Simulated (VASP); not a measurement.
# Al3B2As (P-62m) in VASP: single point with PBEsol

Aim: the single point of Al3B2As with PBEsol.

Program: VASP 6.6.1. These are calculated values, not measurements. Logs are shortened: lines on timing, memory, paths and dates and some standing lists are left out, and cuts for length are marked.

**1. The cell of the first run**

It takes space group P-62m (No. 189, hexagonal). The conventional cell has a = 6.507 Å, b = 6.507 Å, c = 2.817 Å, α = 90.00°, β = 90.00°, γ = 120.00°. Within 2.9 Å of Al (site symmetry m2m) lie 2 B at 2.10 Å and 2 As at 2.71 Å and 2 Al at 2.82 Å. Within 2.9 Å of B (site symmetry -6) lie 3 Al at 2.10 Å and 2 B at 2.82 Å. As (site symmetry -62m) has 6 Al at 2.71 Å and 2 As at 2.82 Å within 3.6 Å.

**2. Single point, PBEsol**

INCAR reads:

```
SYSTEM = Al3B2As
  ALGO = Normal
  EDIFF = 1E-6
  ENCUT = 500
  GGA = PS
  GGA_COMPAT = .FALSE.
  ISIF = 2
  ISMEAR = 0
  LASPH = .TRUE.
  LCHARG = .FALSE.
  LREAL = .FALSE.
  LWAVE = .FALSE.
  NBANDS = 19
  NELM = 120
  PREC = Accurate
  SIGMA = 0.1
```

KPOINTS reads:

```
k-points
0
G
  6 6 14
  0 0 0
```

POSCAR reads:

```
Al3B2As
1.0
    6.5073731629      0.0000000000      0.0000000000
   -3.2536865815      5.6355504710      0.0000000000
    0.0000000000      0.0000000000      2.8165626935
Al B As
3 2 1
Direct
    0.6443390038      0.0000000000      0.5000000000
    0.0000000000      0.6443390038      0.5000000000
    0.3556609962      0.3556609962      0.5000000000
    0.3333333333      0.6666666667      0.5000000000
    0.6666666667      0.3333333333      0.5000000000
    0.0000000000      0.0000000000      0.0000000000
```

Potentials or basis: VASP PAW PBE potentials, release 64 (Al, B, As).

Launch:

```
$ cat potpaw_PBE.64/Al/POTCAR potpaw_PBE.64/B/POTCAR potpaw_PBE.64/As/POTCAR > POTCAR
$ mpirun -np 1 vasp_std > vasp.out
```

OUTCAR:

```text
SYSTEM = Al3B2As
   EDIFF = 1E-6
   ENCUT = 500
   GGA = PS
   ISIF = 2
   ISMEAR = 0
   LASPH = .TRUE.
   LREAL = .FALSE.
   NELM = 120
   PREC = Accurate

 ion  position               nearest neighbor table
   1  0.644  0.000  0.500-   5 2.10   4 2.10   6 2.71   6 2.71
   2  0.000  0.644  0.500-   4 2.10   5 2.10   6 2.71   6 2.71
   3  0.356  0.356  0.500-   5 2.10   4 2.10   6 2.71   6 2.71
   4  0.333  0.667  0.500-   2 2.10   1 2.10   3 2.10
   5  0.667  0.333  0.500-   1 2.10   2 2.10   3 2.10
   6  0.000  0.000  0.000-   3 2.71   3 2.71   1 2.71   1 2.71   2 2.71   2 2.71

  LATTYP: Found a hexagonal cell.
 ALAT       =     6.5073731629
 C/A-ratio  =     0.4328263683

  Lattice vectors:

 A1 = (   6.5073731629,   0.0000000000,   0.0000000000)
 A2 = (  -3.2536865815,   5.6355504710,   0.0000000000)
 A3 = (   0.0000000000,   0.0000000000,   2.8165626935)

Analysis of symmetry for initial positions (statically):
=====================================================================
 Subroutine PRICEL returns:
 Original cell was already a primitive cell.

 Routine SETGRP: Setting up the symmetry group for a
 hexagonal supercell.

 Subroutine GETGRP returns: Found 12 space group operations
 (whereof 12 operations were pure point group operations)
 out of a pool of 24 trial point group operations.

The static configuration has the point symmetry D_3h.

Analysis of symmetry for dynamics (positions and initial velocities):
=====================================================================
 Subroutine PRICEL returns:
 Original cell was already a primitive cell.

 Routine SETGRP: Setting up the symmetry group for a
 hexagonal supercell.

 Subroutine GETGRP returns: Found 12 space group operations
 (whereof 12 operations were pure point group operations)
 out of a pool of 24 trial point group operations.

The dynamic configuration has the point symmetry D_3h.

 Subroutine INISYM returns: Found 12 space group operations
 (whereof 12 operations are pure point group operations),
 and found     1 'primitive' translations

----------------------------------------------------------------------------------------

                                     Primitive cell

  volume of cell :     103.2908

  direct lattice vectors                    reciprocal lattice vectors
     6.507373163  0.000000000  0.000000000     0.153671839  0.088722478  0.000000000
    -3.253686581  5.635550471  0.000000000     0.000000000  0.177444955  0.000000000
     0.000000000  0.000000000  2.816562693     0.000000000  0.000000000  0.355042692

  length of vectors
     6.507373163  6.507373163  2.816562693     0.177444955  0.177444955  0.355042692

  position of ions in fractional coordinates (direct lattice)
     0.644339004  0.000000000  0.500000000
     0.000000000  0.644339004  0.500000000
     0.355660996  0.355660996  0.500000000
     0.333333333  0.666666667  0.500000000
     0.666666667  0.333333333  0.500000000
     0.000000000  0.000000000  0.000000000

  ion indices of the primitive-cell ions
   primitive index   ion index
                 1           1
                 2           2
                 3           3
                 4           4
                 5           5
                 6           6

----------------------------------------------------------------------------------------

 KPOINTS: k-points

Automatic generation of k-mesh.
 Grid dimensions read from file:
 generate k-points for:    6    6   14

 Generating k-lattice:

  Cartesian coordinates                     Fractional coordinates (reciprocal lattice)
     0.025611973  0.014787080  0.000000000     0.166666667  0.000000000  0.000000000
     0.000000000  0.029574159  0.000000000     0.000000000  0.166666667  0.000000000
     0.000000000  0.000000000  0.025360192     0.000000000  0.000000000  0.071428571

  Length of vectors
     0.029574159  0.029574159  0.025360192

  Shift w.r.t. Gamma in fractional coordinates (k-lattice)
     0.000000000  0.000000000  0.000000000

 Subroutine IBZKPT returns following result:
 ===========================================

 Found     56 irreducible k-points:

 Following reciprocal coordinates:
            Coordinates               Weight
  0.000000  0.000000  0.000000      1.000000
  0.166667  0.000000  0.000000      6.000000
  0.333333 -0.000000  0.000000      6.000000
  0.500000  0.000000  0.000000      3.000000
  0.166667  0.166667  0.000000      6.000000
  0.333333  0.166667  0.000000     12.000000
[... 16 lines left out ...]
  0.166667  0.000000  0.214286     12.000000
  0.333333 -0.000000  0.214286     12.000000
 [... further k-points ...]
   k-points           NKPTS =     56   k-points in BZ     NKDIM =     56   number of bands    NBANDS=     19
   number of dos      NEDOS =    301   number of ions     NIONS =      6
   total plane-waves  NPLWV =  55296
   dimension x,y,z NGX =    48 NGY =   48 NGZ =   24
   dimension x,y,z NGXF=    96 NGYF=   96 NGZF=   48
   ions per type =               3   2   1
   NGX,Y,Z   is equivalent  to a cutoff of  12.26, 12.26, 14.17 a.u.
   NGXF,Y,Z  is equivalent  to a cutoff of  24.53, 24.53, 28.33 a.u.
 SYSTEM =  Al3B2As
   PREC   = accura    normal or accurate (medium, high low for compatibility)
   ISTART =      0    job   : 0-new  1-cont  2-samecut
   ICHARG =      2    charge: 1-file 2-atom 10-const
   ISPIN  =      1    spin polarized calculation?
   LNONCOLLINEAR =      F non collinear calculations
   LSORBIT =      F    spin-orbit coupling
   LASPH  =      T    aspherical Exc in radial PAW
   ENCUT  =  500.0 eV  36.75 Ry    6.06 a.u.  11.86 11.86  5.14*2*pi/ulx,y,z
   NELM   =    120;   NELMIN=  2; NELMDL= -5     # of ELM steps
   EDIFF  = 0.1E-05   stopping-criterion for ELM
   LREAL  =      F    real-space projection
   EDIFFG = 0.1E-04   stopping-criterion for IOM
   NSW    =      0    number of steps for IOM
   IBRION =     -1    ionic relax: 0-MD 1-quasi-New 2-CG
   NFREE  =      0    steps in history (QN), initial steepest desc. (CG)
   ISIF   =      2    stress and relaxation
   ISYM   =      2    0-nonsym 1-usesym 2-fastsym
   POTIM  = 0.5000    time-step for ionic-motion
   TEBEG  =    0.0;   TEEND  =   0.0 temperature during run
   PSTRESS=    0.0 pullay stress
   NELECT =      20.0000    total number of electrons
   NUPDOWN=      -1.0000    fix difference up-down
   EMIN   =  10.00;   EMAX   =-10.00  energy-range for DOS
   EFERMI =   0.00;   METHOD = LEGACY
   ISMEAR =     0;   SIGMA  =   0.10  broadening in eV -4-tet -1-fermi 0-gaus
   EFERMI_NEDOS =   21; number of points for ismear=-14 and -15
   IALGO  =     38    algorithm
   IMIX   =      4    mixing-type and parameters
     AMIX     =   0.40;   BMIX     =  1.00
     AMIX_MAG =   1.60;   BMIX_MAG =  1.00
  volume/ion in A,a.u.               =      17.22       116.17
  Fermi-wavevector in a.u.,A,eV,Ry     =   0.947104  1.789767 12.204507  0.897006
  Thomas-Fermi vector in A             =   2.075165
   LORBIT       =      0    0 simple, 1 ext, 2 COOP (PROOUT), +10 PAW based schemes
   GGA     = PS    functional components
   LHFCALC =     F    Hartree Fock is set to
   AEXX    =    0.0000 exact exchange contribution
   IVDW    =     0    specifies the selected vdW correction
   LEPSILON=     F    determine dielectric tensor
   LRPA    =     F    only Hartree local field effects (RPA)
 non-spin polarized calculation
 Gauss-broadening in eV      SIGMA  =   0.10
  energy-cutoff  :      500.00
  volume of cell :      103.29
 maximum number of plane-waves:      2656
 NGX is ok and might be reduce to    48

 number of electron      19.9999999 magnetization

 Free energy of the ion-electron system (eV)
  ---------------------------------------------------
  ext. energy  EPLUGINS =         0.00000000
  ---------------------------------------------------
  free energy    TOTEN  =       -27.66889428 eV

  energy without entropy =      -27.65700541  energy(sigma->0) =      -27.66294985

 E-fermi :   4.4254     XC(G=0):  -9.6648

 val. band max:        4.4144174838   @ k =   0.0000   0.0000   0.2857
 cond. band min:       4.4378113956   @ k =   0.3333  -0.0000   0.4286
 fundamental gap:      0.0233939118
 Fermi energy:         4.4253689652

 k-point     1 :       0.0000    0.0000    0.0000
  band No.  band energies     occupation
      1      -8.2799      2.00000
      2      -4.1328      2.00000
      3      -2.3000      2.00000
      4      -1.9260      2.00000
      5      -1.9260      2.00000
      6       0.3190      2.00000
[... 11 lines left out ...]
     18      11.4735      0.00000
     19      11.4735      0.00000

 k-point     2 :       0.1667    0.0000    0.0000
  band No.  band energies     occupation
      1      -8.2571      2.00000
      2      -4.2330      2.00000
      3      -2.7555      2.00000
      4      -1.8810      2.00000
      5      -1.5569      2.00000
      6       0.6272      2.00000
[... 11 lines left out ...]
     18      10.6902      0.00000
     19      11.8677      0.00000

 k-point     3 :       0.3333   -0.0000    0.0000
  band No.  band energies     occupation
      1      -8.2096      2.00000
      2      -4.3965      2.00000
      3      -3.2638      2.00000
      4      -1.9578      2.00000
      5      -0.7532      2.00000
      6       1.2612      2.00000
[... 11 lines left out ...]
     18      10.8426      0.00000
     19      12.5864      0.00000

 k-point     4 :       0.5000    0.0000    0.0000
  band No.  band energies     occupation
      1      -8.1849      2.00000
      2      -4.4661      2.00000
      3      -3.4582      2.00000
      4      -2.0090      2.00000
      5       0.2078      2.00000
      6       0.5065      2.00000
[... 11 lines left out ...]
     18      12.0613      0.00000
     19      12.9230      0.00000

 k-point     5 :       0.1667    0.1667    0.0000
  band No.  band energies     occupation
      1      -8.2218      2.00000
      2      -4.3400      2.00000
      3      -3.2527      2.00000
      4      -1.5254      2.00000
      5      -1.3683      2.00000
      6       1.1612      2.00000
[... 11 lines left out ...]
     18      10.9825      0.00000
     19      11.8638      0.00000

 k-point     6 :       0.3333    0.1667    0.0000
  band No.  band energies     occupation
      1      -8.1852      2.00000
      2      -4.3860      2.00000
      3      -3.6864      2.00000
      4      -1.5002      2.00000
      5      -0.5160      2.00000
      6       0.6496      2.00000
[... 11 lines left out ...]
     18      11.5765      0.00000
     19      12.4872      0.00000

 k-point     7 :       0.3333    0.3333    0.0000
  band No.  band energies     occupation
      1      -8.1729      2.00000
      2      -4.1476      2.00000
      3      -4.1476      2.00000
      4      -0.5251      2.00000
      5      -0.4923      2.00000
      6      -0.4923      2.00000
[... 11 lines left out ...]
     18      11.6816      0.00000
     19      12.8589      0.00000

 k-point     8 :       0.0000    0.0000    0.0714
  band No.  band energies     occupation
      1      -8.1898      2.00000
      2      -4.0524      2.00000
      3      -2.2265      2.00000
      4      -1.8340      2.00000
      5      -1.8340      2.00000
      6       0.4020      2.00000
[... 256 lines left out ...]
 k-point    20 :       0.3333    0.1667    0.1429
  band No.  band energies     occupation
      1      -7.8270      2.00000
      2      -4.0483      2.00000
      3      -3.3548      2.00000
      4      -1.1563      2.00000
      5      -0.1879      2.00000
      6       0.9632      2.00000
[... 11 lines left out ...]
     18      11.2362      0.00000
     19      12.1214      0.00000

 k-point    21 :       0.3333    0.3333    0.1429
  band No.  band energies     occupation
      1      -7.8149      2.00000
      2      -3.8106      2.00000
      3      -3.8106      2.00000
      4      -0.1919      2.00000
      5      -0.1656      2.00000
      6      -0.1656      2.00000
[... 11 lines left out ...]
     18      11.3721      0.00000
     19      12.5147      0.00000

 k-point    22 :       0.0000    0.0000    0.2143
  band No.  band energies     occupation
      1      -7.4771      2.00000
      2      -3.4241      2.00000
      3      -1.6488      2.00000
      4      -1.1047      2.00000
      5      -1.1047      2.00000
      6       1.0503      2.00000
[... 11 lines left out ...]
     18      11.0268      0.00000
     19      11.0268      0.00000

 k-point    23 :       0.1667    0.0000    0.2143
  band No.  band energies     occupation
      1      -7.4549      2.00000
      2      -3.5098      2.00000
      3      -2.0479      2.00000
      4      -1.0773      2.00000
      5      -0.7870      2.00000
      6       1.3498      2.00000
[... 11 lines left out ...]
     18      10.6959      0.00000
     19      11.1089      0.00000

 k-point    24 :       0.3333   -0.0000    0.2143
  band No.  band energies     occupation
      1      -7.4088      2.00000
      2      -3.6496      2.00000
      3      -2.5439      2.00000
      4      -1.1627      2.00000
      5      -0.0200      2.00000
      6       1.9622      2.00000
[... 11 lines left out ...]
     18      10.7517      0.00000
     19      10.8853      0.00000

 [... further k-points ...]
[... 5 lines left out ...]
  --------------------------------------------------------------------------------------
  -------------------------------------------------------------------------------------
  Total       -0.9583983     -0.9583983     -1.4309784      0.0000000     -0.0000000      0.0000000
  in kB      -14.8660341    -14.8660341    -22.1963809      0.0000000     -0.0000000      0.0000000
  external PRESSURE =     -17.3094830 kB  Pullay stress =       0.0000000 kB

 VOLUME and BASIS-vectors are now :
 -----------------------------------------------------------------------------
  energy-cutoff  :      500.00
  volume of cell :      103.29
      direct lattice vectors                 reciprocal lattice vectors
     6.507373163  0.000000000  0.000000000     0.153671839  0.088722478  0.000000000
    -3.253686581  5.635550471  0.000000000     0.000000000  0.177444955  0.000000000
     0.000000000  0.000000000  2.816562693     0.000000000  0.000000000  0.355042692

 POSITION                                       TOTAL-FORCE (eV/Angst)
 -----------------------------------------------------------------------------------
      4.19295      0.00000      1.40828         0.060371      0.000000      0.000000
     -2.09648      3.63120      1.40828        -0.030186      0.052283     -0.000000
      1.15721      2.00435      1.40828        -0.030186     -0.052283      0.000000
     -0.00000      3.75703      1.40828         0.000000      0.000000      0.000000
      3.25369      1.87852      1.40828         0.000000      0.000000      0.000000
      0.00000      0.00000      0.00000         0.000000      0.000000      0.000000
 -----------------------------------------------------------------------------------
    total drift:                                0.000000      0.000000     -0.000000

  FREE ENERGIE OF THE ION-ELECTRON SYSTEM (eV)
  ---------------------------------------------------
  free  energy   TOTEN  =       -27.6688942834 eV

  energy  without entropy=      -27.6570054115  energy(sigma->0) =      -27.66294985
```

Run time: 2.1 min. Hardware: 1 thread of Intel Xeon 8481C, shared host; peak memory 0.28 GiB.

Results:

```yaml
Free_energy: -27.6689 eV
Pressure: -1.7 GPa
Largest_force: 0.060 eV/Å
Band_gap_on_the_k_mesh: zero (bands 10 and 11 overlap by 3.18 eV)
```

Forces in eV/Å, atoms in the order of the input:
```
Al   0.060  0.000  0.000
Al  -0.030  0.052  0.000
Al  -0.030 -0.052  0.000
B    0.000  0.000  0.000
B    0.000  0.000  0.000
As   0.000  0.000  0.000
```

Caveat: the PAW data sets were made with another functional, which shifts forces and pressure a little.

The gap in the log of VASP goes by the Fermi energy; the results here count the filled bands.